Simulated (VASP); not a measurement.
# ZrN (Fm-3m) in VASP: single point with PBEsol

Aim: the single point of ZrN with PBEsol.

Program: VASP 6.6.1. These are calculated values, not measurements. Logs are shortened: lines on timing, memory, paths and dates and some standing lists are left out, and cuts for length are marked.

### 1 The cell of the first run

The structure is cubic, space group Fm-3m (No. 225). The conventional cell has a = 4.553 Å, b = 4.553 Å, c = 4.553 Å, α = 90.00°, β = 90.00°, γ = 90.00°. Within 3.0 Å of Zr (site symmetry m-3m) lie 6 N at 2.28 Å. Within 3.0 Å of N (site symmetry m-3m) lie 6 Zr at 2.28 Å.

### 2 Single point, PBEsol

Contents of INCAR:

```
SYSTEM = ZrN
PREC = Accurate
ENCUT = 600
EDIFF = 1E-6
ISMEAR = 0
SIGMA = 0.15
LREAL = .FALSE.
LASPH = .TRUE.
NELM = 120
ALGO = Normal
ISIF = 2
LWAVE = .FALSE.
LCHARG = .FALSE.
GGA = PS
NBANDS = 25
GGA_COMPAT = .FALSE.
```

Contents of KPOINTS:

```
regular mesh
0
G
  14 14 10
  0 0 0
```

Contents of POSCAR:

```
ZrN
1.0
    0.0000000000     -2.2764081744     -2.2764081744
    0.0000000000      2.2764081744     -2.2764081744
    4.5528163488      0.0000000000      0.0000000000
Zr N
2 2
Direct
    0.5000000000      0.5000000000      0.5000000000
    0.0000000000      0.0000000000      0.0000000000
    0.5000000000      0.5000000000      0.0000000000
    0.0000000000      0.0000000000      0.5000000000
```

Potentials or basis: VASP PAW PBE potentials, release 64 (Zr_sv, N).

Started as:

```bash
$ cat potpaw_PBE.64/Zr_sv/POTCAR potpaw_PBE.64/N/POTCAR > POTCAR
$ mpirun -np 1 vasp_std > vasp.out
```

OUTCAR:

```text
SYSTEM = ZrN
   PREC = Accurate
   ENCUT = 600
   EDIFF = 1E-6
   ISMEAR = 0
   LREAL = .FALSE.
   LASPH = .TRUE.
   NELM = 120
   ISIF = 2
   GGA = PS

 ion  position               nearest neighbor table
   1  0.500  0.500  0.500-   3 2.28   4 2.28   3 2.28   4 2.28   4 2.28   4 2.28   2 3.22   2 3.22
                             2 3.22   2 3.22   2 3.22   2 3.22   2 3.22   2 3.22
   2  0.000  0.000  0.000-   3 2.28   4 2.28   4 2.28   3 2.28   3 2.28   3 2.28   1 3.22   1 3.22
                             1 3.22   1 3.22   1 3.22   1 3.22   1 3.22   1 3.22
   3  0.500  0.500  0.000-   1 2.28   2 2.28   1 2.28   2 2.28   2 2.28   2 2.28
   4  0.000  0.000  0.500-   1 2.28   2 2.28   2 2.28   1 2.28   1 2.28   1 2.28

  LATTYP: Found a simple tetragonal cell.
 ALAT       =     3.2193273137
 C/A-ratio  =     1.4142135624

  Lattice vectors:

 A1 = (   0.0000000000,  -2.2764081744,  -2.2764081744)
 A2 = (   0.0000000000,   2.2764081744,  -2.2764081744)
 A3 = (   4.5528163488,   0.0000000000,   0.0000000000)

Analysis of symmetry for initial positions (statically):
=====================================================================
 Subroutine PRICEL returns following result:

  LATTYP: Found a face centered cubic cell.
 ALAT       =     4.5528163488

  Lattice vectors:

 A1 = (  -2.2764081744,   0.0000000000,   2.2764081744)
 A2 = (  -2.2764081744,  -2.2764081744,   0.0000000000)
 A3 = (   0.0000000000,  -2.2764081744,   2.2764081744)

   2 primitive cells build up your supercell.

 Routine SETGRP: Setting up the symmetry group for a
 simple tetragonal supercell.

 Subroutine GETGRP returns: Found 16 space group operations
 (whereof 16 operations were pure point group operations)
 out of a pool of 16 trial point group operations.

The static configuration has the point symmetry D_4h.

Analysis of symmetry for dynamics (positions and initial velocities):
=====================================================================
 Subroutine PRICEL returns following result:

  LATTYP: Found a face centered cubic cell.
 ALAT       =     4.5528163488

  Lattice vectors:

 A1 = (  -2.2764081744,   0.0000000000,   2.2764081744)
 A2 = (  -2.2764081744,  -2.2764081744,   0.0000000000)
 A3 = (   0.0000000000,  -2.2764081744,   2.2764081744)

   2 primitive cells build up your supercell.

 Routine SETGRP: Setting up the symmetry group for a
 simple tetragonal supercell.

 Subroutine GETGRP returns: Found 16 space group operations
 (whereof 16 operations were pure point group operations)
 out of a pool of 16 trial point group operations.

The dynamic configuration has the point symmetry D_4h.

 Subroutine INISYM returns: Found 16 space group operations
 (whereof 16 operations are pure point group operations),
 and found     2 'primitive' translations

----------------------------------------------------------------------------------------

                                     Primitive cell

  volume of cell :      23.5928

  direct lattice vectors                    reciprocal lattice vectors
    -2.276408174  0.000000000  2.276408174    -0.219644265  0.219644265  0.219644265
    -2.276408174 -2.276408174  0.000000000    -0.219644265 -0.219644265 -0.219644265
     0.000000000 -2.276408174  2.276408174     0.219644265 -0.219644265  0.219644265

  length of vectors
     3.219327314  3.219327314  3.219327314     0.380435026  0.380435026  0.380435026

  position of ions in fractional coordinates (direct lattice)
     0.000000000  0.000000000  0.000000000
     0.500000000  0.500000000  0.500000000

  ion indices of the primitive-cell ions
   primitive index   ion index
                 1           1
                 2           3

----------------------------------------------------------------------------------------

 KPOINTS: regular mesh

Automatic generation of k-mesh.
 Grid dimensions read from file:
 generate k-points for:   14   14   10

 Generating k-lattice:

  Cartesian coordinates                     Fractional coordinates (reciprocal lattice)
     0.000000000 -0.015688876 -0.015688876     0.071428571  0.000000000  0.000000000
     0.000000000  0.015688876 -0.015688876     0.000000000  0.071428571  0.000000000
     0.021964426  0.000000000  0.000000000     0.000000000  0.000000000  0.100000000

  Length of vectors
     0.022187421  0.022187421  0.021964426

  Shift w.r.t. Gamma in fractional coordinates (k-lattice)
     0.000000000  0.000000000  0.000000000

 Subroutine IBZKPT returns following result:
 ===========================================

 Found    216 irreducible k-points:

 Following reciprocal coordinates:
            Coordinates               Weight
  0.000000  0.000000  0.000000      1.000000
  0.071429  0.000000  0.000000      4.000000
  0.142857  0.000000  0.000000      4.000000
  0.214286  0.000000  0.000000      4.000000
  0.285714  0.000000  0.000000      4.000000
  0.357143  0.000000  0.000000      4.000000
[... 16 lines left out ...]
  0.285714  0.214286  0.000000      8.000000
  0.357143  0.214286  0.000000      8.000000
 [... further k-points ...]
   k-points           NKPTS =    216   k-points in BZ     NKDIM =    216   number of bands    NBANDS=     25
   number of dos      NEDOS =    301   number of ions     NIONS =      4
   total plane-waves  NPLWV =  28224
   dimension x,y,z NGX =    28 NGY =   28 NGZ =   36
   dimension x,y,z NGXF=    56 NGYF=   56 NGZF=   72
   ions per type =               2   2
   NGX,Y,Z   is equivalent  to a cutoff of  14.46, 14.46, 13.15 a.u.
   NGXF,Y,Z  is equivalent  to a cutoff of  28.92, 28.92, 26.29 a.u.
 SYSTEM =  ZrN
   PREC   = accura    normal or accurate (medium, high low for compatibility)
   ISTART =      0    job   : 0-new  1-cont  2-samecut
   ICHARG =      2    charge: 1-file 2-atom 10-const
   ISPIN  =      1    spin polarized calculation?
   LNONCOLLINEAR =      F non collinear calculations
   LSORBIT =      F    spin-orbit coupling
   LASPH  =      T    aspherical Exc in radial PAW
   ENCUT  =  600.0 eV  44.10 Ry    6.64 a.u.   6.43  6.43  9.09*2*pi/ulx,y,z
   NELM   =    120;   NELMIN=  2; NELMDL= -5     # of ELM steps
   EDIFF  = 0.1E-05   stopping-criterion for ELM
   LREAL  =      F    real-space projection
   EDIFFG = 0.1E-04   stopping-criterion for IOM
   NSW    =      0    number of steps for IOM
   IBRION =     -1    ionic relax: 0-MD 1-quasi-New 2-CG
   NFREE  =      0    steps in history (QN), initial steepest desc. (CG)
   ISIF   =      2    stress and relaxation
   ISYM   =      2    0-nonsym 1-usesym 2-fastsym
   POTIM  = 0.5000    time-step for ionic-motion
   TEBEG  =    0.0;   TEEND  =   0.0 temperature during run
   PSTRESS=    0.0 pullay stress
   NELECT =      34.0000    total number of electrons
   NUPDOWN=      -1.0000    fix difference up-down
   EMIN   =  10.00;   EMAX   =-10.00  energy-range for DOS
   EFERMI =   0.00;   METHOD = LEGACY
   ISMEAR =     0;   SIGMA  =   0.15  broadening in eV -4-tet -1-fermi 0-gaus
   EFERMI_NEDOS =   21; number of points for ismear=-14 and -15
   IALGO  =     38    algorithm
   IMIX   =      4    mixing-type and parameters
     AMIX     =   0.40;   BMIX     =  1.00
     AMIX_MAG =   1.60;   BMIX_MAG =  1.00
  volume/ion in A,a.u.               =      11.80        79.61
  Fermi-wavevector in a.u.,A,eV,Ry     =   1.467679  2.773511 29.308050  2.154081
  Thomas-Fermi vector in A             =   2.583268
   LORBIT       =      0    0 simple, 1 ext, 2 COOP (PROOUT), +10 PAW based schemes
   GGA     = PS    functional components
   LHFCALC =     F    Hartree Fock is set to
   AEXX    =    0.0000 exact exchange contribution
   IVDW    =     0    specifies the selected vdW correction
   LEPSILON=     F    determine dielectric tensor
   LRPA    =     F    only Hartree local field effects (RPA)
 non-spin polarized calculation
 Gauss-broadening in eV      SIGMA  =   0.15
  energy-cutoff  :      600.00
  volume of cell :       47.19
 maximum number of plane-waves:      1634
 NGX is ok and might be reduce to    28
   NGX = 13   NGY = 13   NGZ = 19

 number of electron      34.0000002 magnetization

 Free energy of the ion-electron system (eV)
  ---------------------------------------------------
  ext. energy  EPLUGINS =         0.00000000
  ---------------------------------------------------
  free energy    TOTEN  =       -43.11287807 eV

  energy without entropy =      -43.09695301  energy(sigma->0) =      -43.10491554

 E-fermi :  12.0979     XC(G=0): -12.7904

 val. band max:       12.0876760214   @ k =   0.5000   0.5000   0.4000
 cond. band min:      12.1052296236   @ k =   0.4286   0.2143   0.2000
 fundamental gap:      0.0175536022
 Fermi energy:        12.0979488937

 k-point     1 :       0.0000    0.0000    0.0000
  band No.  band energies     occupation
      1     -37.2987      2.00000
      2     -37.0901      2.00000
      3     -15.9363      2.00000
      4     -15.3156      2.00000
      5     -15.3156      2.00000
      6     -14.9258      2.00000
[... 17 lines left out ...]
     24      15.5788      0.00000
     25      16.8182      0.00000

 k-point     2 :       0.0714    0.0000    0.0000
  band No.  band energies     occupation
      1     -37.2935      2.00000
      2     -37.0900      2.00000
      3     -15.9215      2.00000
      4     -15.3479      2.00000
      5     -15.3065      2.00000
      6     -14.9703      2.00000
[... 17 lines left out ...]
     24      15.8460      0.00000
     25      16.6864      0.00000

 k-point     3 :       0.1429    0.0000    0.0000
  band No.  band energies     occupation
      1     -37.2787      2.00000
      2     -37.0903      2.00000
      3     -15.8781      2.00000
      4     -15.4366      2.00000
      5     -15.2800      2.00000
      6     -15.0934      2.00000
[... 552 lines left out ...]
 k-point    23 :       0.2857    0.2143    0.0000
  band No.  band energies     occupation
      1     -37.1934      2.00000
      2     -37.0906      2.00000
      3     -15.6595      2.00000
      4     -15.6276      2.00000
      5     -15.5361      2.00000
      6     -15.3594      2.00000
[... 17 lines left out ...]
     24      16.7690      0.00000
     25      16.9974      0.00000

 k-point    24 :       0.3571    0.2143    0.0000
  band No.  band energies     occupation
      1     -37.1673      2.00000
      2     -37.0956      2.00000
      3     -15.7580      2.00000
      4     -15.6713      2.00000
      5     -15.5411      2.00000
      6     -15.3061      2.00000
[... 17 lines left out ...]
     24      16.6161      0.00000
     25      16.9381      0.00000

 [... further k-points ...]
[... 5 lines left out ...]
  --------------------------------------------------------------------------------------
  -------------------------------------------------------------------------------------
  Total       -0.0805743      0.1236009      0.1236009     -0.0000000      0.0000000     -0.0000000
  in kB       -2.7358789      4.1968342      4.1968342     -0.0000000      0.0000000     -0.0000000
  external PRESSURE =       1.8859298 kB  Pullay stress =       0.0000000 kB

 VOLUME and BASIS-vectors are now :
 -----------------------------------------------------------------------------
  energy-cutoff  :      600.00
  volume of cell :       47.19
      direct lattice vectors                 reciprocal lattice vectors
     0.000000000 -2.276408174 -2.276408174     0.000000000 -0.219644265 -0.219644265
     0.000000000  2.276408174 -2.276408174     0.000000000  0.219644265 -0.219644265
     4.552816349  0.000000000  0.000000000     0.219644265  0.000000000  0.000000000

 POSITION                                       TOTAL-FORCE (eV/Angst)
 -----------------------------------------------------------------------------------
      2.27641      0.00000     -2.27641        -0.000000      0.000000     -0.000000
      0.00000      0.00000      0.00000         0.000000     -0.000000      0.000000
      0.00000      0.00000     -2.27641         0.000000     -0.000000      0.000000
      2.27641      0.00000      0.00000         0.000000     -0.000000      0.000000
 -----------------------------------------------------------------------------------
    total drift:                                0.000000      0.000000     -0.000000

  FREE ENERGIE OF THE ION-ELECTRON SYSTEM (eV)
  ---------------------------------------------------
  free  energy   TOTEN  =       -43.1128780672 eV

  energy  without entropy=      -43.0969530121  energy(sigma->0) =      -43.10491554
```

It took 3.9 min on 1 thread of Oxide Virtual Turin-like, shared host; peak memory 0.34 GiB.

What came out:

```yaml
Free_energy: -43.1129 eV
Pressure: 0.2 GPa
Band_gap_on_the_k_mesh: zero (bands 17 and 18 overlap by 6.29 eV)
```

Caveat: the PAW data sets were made with another functional, which shifts forces and pressure a little.
